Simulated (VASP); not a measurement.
C: single point with LDA

Crystal: C.

```
C
1.0
     1.25873    0.72673    3.17966
    -1.25873    0.72673    3.17966
     0.00000   -1.45345    3.17966
C
2
Direct
  0.16400 0.16400 0.16400
  0.83600 0.83600 0.83600
```

This cell differs from its parent crystal: strain +0.025 along x and y, -0.050 along z.

```json
{"Program": "VASP 6.6.1", "Task": "single point", "Functional": "LDA", "Potentials or basis": "VASP PAW LDA potentials, release 64 (C)", "Cutoff": "600 eV", "k mesh": "12 × 12 × 12", "Occupations": "gaussian, width 0.05 eV", "Spin": "no spin polarisation", "Dipole correction": "no", "Further INCAR settings": "ALGO = Normal; EDIFF = 1e-06; NBANDS = 11"}
```

```yaml
Pressure: -22.8 GPa
Largest_force: 0.813 eV/Å
```

Forces in eV/Å, atoms in the order of the input:
```
C    0.000  0.000  0.813
C    0.000  0.000 -0.813
```

Stress tensor (GPa, compression positive):
```
-34.55   0.00   0.00
  0.00 -34.55   0.00
  0.00   0.00   0.83
```

Run time: 43 s on 1 thread of Intel Xeon 8481C, with other jobs on the host, peak memory 0.16 GiB.

Caveat: the cell differs from its parent crystal (strain +0.025 along x and y, -0.050 along z); the stress differs along the axes, from -35 to 1 GPa.
